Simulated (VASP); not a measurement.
# Pb in VASP: single point with PBE

Aim: the single point of Pb with PBE.

All numbers are computed with VASP 6.6.1; they aren't measurements. Logs are shortened: lines on timing, memory, paths and dates and some standing lists are left out, and cuts for length are marked.

## (1) The cell of the first run

The cell holds a sublattice, 2 atoms: a = 4.180 Å, b = 4.180 Å, c = 7.590 Å, α = 90.00°, β = 90.00°, γ = 90.00°.

## (2) Single point, PBE

File INCAR:

```
PREC = Accurate
ENCUT = 400
EDIFF = 1E-6
ISMEAR = 0
SIGMA = 0.1
LREAL = False
LASPH = True
NELM = 120
ALGO = Normal
ISIF = 2
LWAVE = False
LCHARG = True
GGA = PE
LELF = True
LVHAR = True
NBANDS = 21
GGA_COMPAT = False
```

File KPOINTS:

```
Automatic mesh
0
Gamma
  6 6 4
```

File POSCAR:

```
Pb
1.0
    4.1800000000      0.0000000000      0.0000000000
    0.0000000000      4.1800000000      0.0000000000
    0.0000000000      0.0000000000      7.5900000000
Pb
2
Direct
    0.0000000000      0.5000000000      0.1950000000
    0.5000000000      0.0000000000      0.8050000000
```

Potentials or basis: VASP PAW PBE potentials, release 64 (Pb_d).

Run with:

```
cat potpaw_PBE.64/Pb_d/POTCAR > POTCAR
mpirun -np 1 vasp_std > vasp.out
```

OUTCAR:

```text
PREC = Accurate
   ENCUT = 400
   EDIFF = 1E-6
   ISMEAR = 0
   LREAL = False
   LASPH = True
   NELM = 120
   ISIF = 2
   GGA = PE

 ion  position               nearest neighbor table
   1  0.000  0.500  0.195-
   2  0.500  0.000  0.805-

  LATTYP: Found a simple tetragonal cell.
 ALAT       =     4.1800000000
 C/A-ratio  =     1.8157894737

  Lattice vectors:

 A1 = (   4.1800000000,   0.0000000000,   0.0000000000)
 A2 = (   0.0000000000,   4.1800000000,   0.0000000000)
 A3 = (   0.0000000000,   0.0000000000,   7.5900000000)

Analysis of symmetry for initial positions (statically):
=====================================================================
 Subroutine PRICEL returns:
 Original cell was already a primitive cell.

 Routine SETGRP: Setting up the symmetry group for a
 simple tetragonal supercell.

 Subroutine GETGRP returns: Found 16 space group operations
 (whereof  8 operations were pure point group operations)
 out of a pool of 16 trial point group operations.

The static configuration has the point symmetry D_2d.
 The point group associated with its full space group is D_4h.

Analysis of symmetry for dynamics (positions and initial velocities):
=====================================================================
 Subroutine PRICEL returns:
 Original cell was already a primitive cell.

 Routine SETGRP: Setting up the symmetry group for a
 simple tetragonal supercell.

 Subroutine GETGRP returns: Found 16 space group operations
 (whereof  8 operations were pure point group operations)
 out of a pool of 16 trial point group operations.

The dynamic configuration has the point symmetry D_2d.
 The point group associated with its full space group is D_4h.

 Subroutine INISYM returns: Found 16 space group operations
 (whereof  8 operations are pure point group operations),
 and found     1 'primitive' translations

----------------------------------------------------------------------------------------

                                     Primitive cell

  volume of cell :     132.6155

  direct lattice vectors                    reciprocal lattice vectors
     4.180000000  0.000000000  0.000000000     0.239234450  0.000000000  0.000000000
     0.000000000  4.180000000  0.000000000     0.000000000  0.239234450  0.000000000
     0.000000000  0.000000000  7.590000000     0.000000000  0.000000000  0.131752306

  length of vectors
     4.180000000  4.180000000  7.590000000     0.239234450  0.239234450  0.131752306

  position of ions in fractional coordinates (direct lattice)
     0.000000000  0.500000000  0.195000000
     0.500000000  0.000000000  0.805000000

  ion indices of the primitive-cell ions
   primitive index   ion index
                 1           1
                 2           2

----------------------------------------------------------------------------------------

 KPOINTS: Automatic mesh

Automatic generation of k-mesh.
 Grid dimensions read from file:
 generate k-points for:    6    6    4

 Generating k-lattice:

  Cartesian coordinates                     Fractional coordinates (reciprocal lattice)
     0.039872408  0.000000000  0.000000000     0.166666667  0.000000000  0.000000000
     0.000000000  0.039872408  0.000000000     0.000000000  0.166666667  0.000000000
     0.000000000  0.000000000  0.032938076     0.000000000  0.000000000  0.250000000

  Length of vectors
     0.039872408  0.039872408  0.032938076

  Shift w.r.t. Gamma in fractional coordinates (k-lattice)
     0.000000000  0.000000000  0.000000000

 Subroutine IBZKPT returns following result:
 ===========================================

 Found     30 irreducible k-points:

 Following reciprocal coordinates:
            Coordinates               Weight
  0.000000  0.000000  0.000000      1.000000
  0.166667  0.000000  0.000000      4.000000
  0.333333  0.000000  0.000000      4.000000
  0.500000  0.000000  0.000000      2.000000
  0.166667  0.166667  0.000000      4.000000
  0.333333  0.166667  0.000000      8.000000
[... 16 lines left out ...]
  0.333333  0.000000  0.500000      4.000000
  0.500000  0.000000  0.500000      2.000000
 [... further k-points ...]
   k-points           NKPTS =     30   k-points in BZ     NKDIM =     30   number of bands    NBANDS=     21
   number of dos      NEDOS =    301   number of ions     NIONS =      2
   total plane-waves  NPLWV =  39200
   dimension x,y,z NGX =    28 NGY =   28 NGZ =   50
   dimension x,y,z NGXF=    56 NGYF=   56 NGZF=  100
   ions per type =               2
   NGX,Y,Z   is equivalent  to a cutoff of  11.14, 11.14, 10.95 a.u.
   NGXF,Y,Z  is equivalent  to a cutoff of  22.27, 22.27, 21.90 a.u.
 SYSTEM =  unknown system
   PREC   = accura    normal or accurate (medium, high low for compatibility)
   ISTART =      0    job   : 0-new  1-cont  2-samecut
   ICHARG =      2    charge: 1-file 2-atom 10-const
   ISPIN  =      1    spin polarized calculation?
   LNONCOLLINEAR =      F non collinear calculations
   LSORBIT =      F    spin-orbit coupling
   LASPH  =      T    aspherical Exc in radial PAW
   ENCUT  =  400.0 eV  29.40 Ry    5.42 a.u.   6.82  6.82 12.38*2*pi/ulx,y,z
   NELM   =    120;   NELMIN=  2; NELMDL= -5     # of ELM steps
   EDIFF  = 0.1E-05   stopping-criterion for ELM
   LREAL  =      F    real-space projection
   EDIFFG = 0.1E-04   stopping-criterion for IOM
   NSW    =      0    number of steps for IOM
   IBRION =     -1    ionic relax: 0-MD 1-quasi-New 2-CG
   NFREE  =      0    steps in history (QN), initial steepest desc. (CG)
   ISIF   =      2    stress and relaxation
   ISYM   =      2    0-nonsym 1-usesym 2-fastsym
   POTIM  = 0.5000    time-step for ionic-motion
   TEBEG  =    0.0;   TEEND  =   0.0 temperature during run
   PSTRESS=    0.0 pullay stress
   NELECT =      28.0000    total number of electrons
   NUPDOWN=      -1.0000    fix difference up-down
   EMIN   =  10.00;   EMAX   =-10.00  energy-range for DOS
   EFERMI =   0.00;   METHOD = LEGACY
   ISMEAR =     0;   SIGMA  =   0.10  broadening in eV -4-tet -1-fermi 0-gaus
   EFERMI_NEDOS =   21; number of points for ismear=-14 and -15
   IALGO  =     38    algorithm
   IMIX   =      4    mixing-type and parameters
     AMIX     =   0.40;   BMIX     =  1.00
     AMIX_MAG =   1.60;   BMIX_MAG =  1.00
  volume/ion in A,a.u.               =      66.31       447.47
  Fermi-wavevector in a.u.,A,eV,Ry     =   0.974831  1.842164 12.929559  0.950296
  Thomas-Fermi vector in A             =   2.105322
   LORBIT       =      0    0 simple, 1 ext, 2 COOP (PROOUT), +10 PAW based schemes
   GGA     = PE    functional components
   LHFCALC =     F    Hartree Fock is set to
   AEXX    =    0.0000 exact exchange contribution
   IVDW    =     0    specifies the selected vdW correction
   LEPSILON=     F    determine dielectric tensor
   LRPA    =     F    only Hartree local field effects (RPA)
 non-spin polarized calculation
 Gauss-broadening in eV      SIGMA  =   0.10
  energy-cutoff  :      400.00
  volume of cell :      132.62
 maximum number of plane-waves:      2448
 NGX is ok and might be reduce to    28
   NGX = 13   NGY = 13   NGZ = 25

 number of electron      28.0000002 magnetization

 Free energy of the ion-electron system (eV)
  ---------------------------------------------------
  ext. energy  EPLUGINS =         0.00000000
  ---------------------------------------------------
  free energy    TOTEN  =        -5.30122743 eV

  energy without entropy =       -5.29051119  energy(sigma->0) =       -5.29586931

 E-fermi :   1.4939     XC(G=0):  -6.8352

 val. band max:        1.4670650325   @ k =   0.5000   0.5000   0.5000
 cond. band min:       1.5114096697   @ k =   0.3333   0.1667   0.0000
 fundamental gap:      0.0443446372
 Fermi energy:         1.4938816027

 k-point     1 :       0.0000    0.0000    0.0000
  band No.  band energies     occupation
      1     -15.9264      2.00000
      2     -15.9238      2.00000
      3     -15.9147      2.00000
      4     -15.9112      2.00000
      5     -15.9085      2.00000
      6     -15.9085      2.00000
[... 13 lines left out ...]
     20       6.4381      0.00000
     21       7.1637      0.00000

 k-point     2 :       0.1667    0.0000    0.0000
  band No.  band energies     occupation
      1     -15.9235      2.00000
      2     -15.9161      2.00000
      3     -15.9128      2.00000
      4     -15.9077      2.00000
      5     -15.9072      2.00000
      6     -15.9043      2.00000
[... 13 lines left out ...]
     20       6.7107      0.00000
     21       8.4288      0.00000

 k-point     3 :       0.3333    0.0000    0.0000
  band No.  band energies     occupation
      1     -15.9208      2.00000
      2     -15.9145      2.00000
      3     -15.9127      2.00000
      4     -15.9045      2.00000
      5     -15.9000      2.00000
      6     -15.8957      2.00000
[... 13 lines left out ...]
     20       7.2943      0.00000
     21       8.2476      0.00000

 k-point     4 :       0.5000    0.0000    0.0000
  band No.  band energies     occupation
      1     -15.9175      2.00000
      2     -15.9175      2.00000
      3     -15.9089      2.00000
      4     -15.9089      2.00000
      5     -15.9012      2.00000
      6     -15.9012      2.00000
[... 13 lines left out ...]
     20       7.7769      0.00000
     21       8.3096      0.00000

 k-point     5 :       0.1667    0.1667    0.0000
  band No.  band energies     occupation
      1     -15.9175      2.00000
      2     -15.9144      2.00000
      3     -15.9076      2.00000
      4     -15.9071      2.00000
      5     -15.9034      2.00000
      6     -15.9003      2.00000
[... 13 lines left out ...]
     20       7.9302      0.00000
     21       8.1539      0.00000
[... 382 lines left out ...]
     20       6.8130      0.00000
     21       7.3655      0.00000

 k-point    22 :       0.1667    0.0000    0.5000
  band No.  band energies     occupation
      1     -15.9238      2.00000
      2     -15.9164      2.00000
      3     -15.9127      2.00000
      4     -15.9068      2.00000
      5     -15.9067      2.00000
      6     -15.9044      2.00000
[... 13 lines left out ...]
     20       7.4845      0.00000
     21       7.6042      0.00000

 k-point    23 :       0.3333    0.0000    0.5000
  band No.  band energies     occupation
      1     -15.9213      2.00000
      2     -15.9145      2.00000
      3     -15.9125      2.00000
      4     -15.9044      2.00000
      5     -15.9007      2.00000
      6     -15.8962      2.00000
[... 13 lines left out ...]
     20       7.0647      0.00000
     21       7.6814      0.00000

 k-point    24 :       0.5000    0.0000    0.5000
  band No.  band energies     occupation
      1     -15.9180      2.00000
      2     -15.9180      2.00000
      3     -15.9088      2.00000
      4     -15.9088      2.00000
      5     -15.9016      2.00000
      6     -15.9016      2.00000
[... 13 lines left out ...]
     20       5.9413      0.00000
     21       8.6688      0.00000

 [... further k-points ...]
[... 5 lines left out ...]
  --------------------------------------------------------------------------------------
  -------------------------------------------------------------------------------------
  Total       -4.3851053     -4.3851053     -3.6799547      0.0000000      0.0000000      0.0000000
  in kB      -52.9780862    -52.9780862    -44.4589008      0.0000000      0.0000000      0.0000000
  external PRESSURE =     -50.1383577 kB  Pullay stress =       0.0000000 kB

 VOLUME and BASIS-vectors are now :
 -----------------------------------------------------------------------------
  energy-cutoff  :      400.00
  volume of cell :      132.62
      direct lattice vectors                 reciprocal lattice vectors
     4.180000000  0.000000000  0.000000000     0.239234450  0.000000000  0.000000000
     0.000000000  4.180000000  0.000000000     0.000000000  0.239234450  0.000000000
     0.000000000  0.000000000  7.590000000     0.000000000  0.000000000  0.131752306

 POSITION                                       TOTAL-FORCE (eV/Angst)
 -----------------------------------------------------------------------------------
      0.00000      2.09000      1.48005         0.000000      0.000000     -0.836460
      2.09000      0.00000      6.10995        -0.000000      0.000000      0.836460
 -----------------------------------------------------------------------------------
    total drift:                                0.000000      0.000000     -0.000000

  FREE ENERGIE OF THE ION-ELECTRON SYSTEM (eV)
  ---------------------------------------------------
  free  energy   TOTEN  =        -5.3012274350 eV

  energy  without entropy=       -5.2905111925  energy(sigma->0) =       -5.29586931
```

It took 54 s on 1 thread of Intel Xeon 8259CL, shared host; peak memory 0.2 GiB.

What came out:

```
Free energy            : -5.3012 eV
Pressure               : -5.0 GPa
Largest force          : 0.836 eV/Å
Band gap on the k mesh : zero (band 14 reaches 3.13 eV, above the bottom of band 15 at 0.83 eV)
```

Forces on the atoms (eV/Å):
```
Pb   0.000  0.000 -0.836
Pb   0.000  0.000  0.836
```

Stress tensor (GPa, compression positive):
```
-5.30  0.00  0.00
 0.00 -5.30  0.00
 0.00  0.00 -4.45
```

Caveat: spin-orbit coupling is left out, which moves the levels of the heavy elements.
